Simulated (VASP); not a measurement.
# Si (Fm-3m) in VASP: settings compared, part 2 of 2

VASP 6.6.1. The steps go on from the part before.

## Step 4: Single point, r2SCAN

This run uses another cell than the first one, of 14.14 Å³/atom, 1.013 times its volume.

POSCAR reads:

```
Si
1.0
    0.0000000000      1.9193149372      1.9193149372
    1.9193149372      0.0000000000      1.9193149372
    1.9193149372      1.9193149372      0.0000000000
Si
1
Direct
    0.0000000000      0.0000000000      0.0000000000
```

INCAR.step1 reads:

```
ALGO = Normal ; EDIFF = 1E-5
ENCUT = 550 ; GGA = PE
GGA_COMPAT = F ; ISMEAR = 0
LASPH = T ; LCHARG = F
LREAL = F ; LWAVE = T
NBANDS = 8 ; NELM = 120
PREC = Accurate ; SIGMA = 0.1
```

INCAR.step2 reads:

```
ALGO = Normal ; EDIFF = 1E-6
ENCUT = 550 ; GGA_COMPAT = F
ISIF = 2 ; ISMEAR = 0
ISTART = 1 ; LASPH = T
LCHARG = T ; LELF = T
LMIXTAU = T ; LREAL = F
LVHAR = T ; LWAVE = F
METAGGA = R2SCAN ; NBANDS = 8
NELM = 120 ; PREC = Accurate
SIGMA = 0.1
```

KPOINTS reads:

```
k-points
0
Gamma
  18 18 18
```

Potentials or basis: VASP PAW PBE potentials, release 64 (Si).

Started as:

```
> cat potpaw_PBE.64/Si/POTCAR > POTCAR
> cp INCAR.step1 INCAR
> mpirun -np 1 vasp_std > vasp.out
> cp INCAR.step2 INCAR
> mpirun -np 1 vasp_std > vasp.out
```

OUTCAR:

```text
EDIFF = 1E-6
   ENCUT = 550
   ISIF = 2
   ISMEAR = 0
   ISTART = 1
   LASPH = T
   LREAL = F
   METAGGA = R2SCAN
   NELM = 120
   PREC = Accurate

 ion  position               nearest neighbor table
   1  0.000  0.000  0.000-

  LATTYP: Found a face centered cubic cell.
 ALAT       =     3.8386298744

  Lattice vectors:

 A1 = (   0.0000000000,   1.9193149372,   1.9193149372)
 A2 = (   1.9193149372,   0.0000000000,   1.9193149372)
 A3 = (   1.9193149372,   1.9193149372,   0.0000000000)

Analysis of symmetry for initial positions (statically):
[... 433 lines left out ...]
  band No.  band energies     occupation
      1      -3.1796      2.00000
      2      12.3997      0.00000
      3      18.4185      0.00000
      4      21.3450      0.00000
      5      24.2103      0.00000
      6      25.2925      0.00000
      7      25.6900      0.00000
      8      28.4771      0.00000

 [... further k-points ...]
[... 5 lines left out ...]
  --------------------------------------------------------------------------------------
  -------------------------------------------------------------------------------------
  Total       -0.1209820     -0.1209820     -0.1209820      0.0000000      0.0000000      0.0000000
  in kB      -13.7076325    -13.7076325    -13.7076325      0.0000000      0.0000000      0.0000000
  external PRESSURE =     -13.7076325 kB  Pullay stress =       0.0000000 kB

 VOLUME and BASIS-vectors are now :
 -----------------------------------------------------------------------------
  energy-cutoff  :      550.00
  volume of cell :       14.14
      direct lattice vectors                 reciprocal lattice vectors
     0.000000000  1.919314937  1.919314937    -0.260509617  0.260509617  0.260509617
     1.919314937  0.000000000  1.919314937     0.260509617 -0.260509617  0.260509617
     1.919314937  1.919314937  0.000000000     0.260509617  0.260509617 -0.260509617

 POSITION                                       TOTAL-FORCE (eV/Angst)
 -----------------------------------------------------------------------------------
      0.00000      0.00000      0.00000         0.000000      0.000000      0.000000
 -----------------------------------------------------------------------------------
    total drift:                               -0.000000      0.000000     -0.000000

  FREE ENERGIE OF THE ION-ELECTRON SYSTEM (eV)
  ---------------------------------------------------
  free  energy   TOTEN  =        -8.0265046787 eV

  energy  without entropy=       -8.0241724514  energy(sigma->0) =       -8.02533857
```

OUTCAR.step1:

```text
EDIFF = 1E-5
   ENCUT = 550
   GGA = PE
   ISMEAR = 0
   LASPH = T
[... 480 lines left out ...]

 POSITION                                       TOTAL-FORCE (eV/Angst)
 -----------------------------------------------------------------------------------
      0.00000      0.00000      0.00000         0.000000      0.000000      0.000000
 -----------------------------------------------------------------------------------
    total drift:                               -0.000000      0.000000      0.000000

  FREE ENERGIE OF THE ION-ELECTRON SYSTEM (eV)
  ---------------------------------------------------
  free  energy   TOTEN  =        -4.8875325038 eV

  energy  without entropy=       -4.8855539292  energy(sigma->0) =       -4.88654322
```

OSZICAR.step1:

```text
N       E                     dE             d eps       ncg     rms          rms(c)
DAV:   1    -0.210582508639E+01   -0.21058E+01   -0.19157E+03  3320   0.401E+02
DAV:   2    -0.489241474877E+01   -0.27866E+01   -0.26849E+01  4720   0.319E+01
DAV:   3    -0.490810872343E+01   -0.15694E-01   -0.15691E-01  3552   0.256E+00
DAV:   4    -0.490812354500E+01   -0.14822E-04   -0.14821E-04  5208   0.884E-02
DAV:   5    -0.490812354925E+01   -0.42479E-08   -0.38300E-08  3560   0.746E-04    0.277E+00
DAV:   6    -0.489507598693E+01    0.13048E-01   -0.37581E-03  3688   0.270E-01    0.153E+00
DAV:   7    -0.488756877877E+01    0.75072E-02   -0.76254E-03  3696   0.384E-01    0.131E-01
DAV:   8    -0.488753217223E+01    0.36607E-04   -0.27272E-05  4856   0.427E-02    0.149E-02
DAV:   9    -0.488753250381E+01   -0.33158E-06   -0.31452E-07  2744   0.334E-03
   1 F= -.48875325E+01 E0= -.48865432E+01  d E =-.197857E-02
```

Run time: 61 s. Hardware: 1 thread of AMD EPYC 9R45 (Zen 5), shared host; peak memory 0.12 GiB.

Results:

* Free energy: -8.0265 eV
* Pressure: -1.4 GPa
* Band gap on the k mesh: zero (band 2 reaches 22.80 eV, above the bottom of band 3 at 7.38 eV)

Caveat: the PAW data sets were made with another functional, which shifts forces and pressure a little.

## Step 5: Overview

| level | cell | k mesh | cutoff (eV) | gap on the mesh (eV) | pressure (GPa) |
| --- | --- | --- | --- | --- | --- |
| PBEsol | a = 2.702 Å, angles 60.0°, 1 atom | 8 × 8 × 8 | 500 | none | 0.0 |
| PBEsol | a = 2.714 Å, angles 60.0°, 1 atom | 18 × 18 × 18 | 500 | none | 0.1 |
| r2SCAN | a = 2.714 Å, angles 60.0°, 1 atom | 18 × 18 × 18 | 550 | none | -1.4 |

Alike in all rows: task single point; potentials or basis VASP PAW PBE potentials, release 64 (Si); no spin polarisation; smearing gaussian 0.1 eV.

Caveats: the PAW data sets were made with another functional, which shifts forces and pressure a little.

Absolute energies hang on the potentials; compare differences alone.
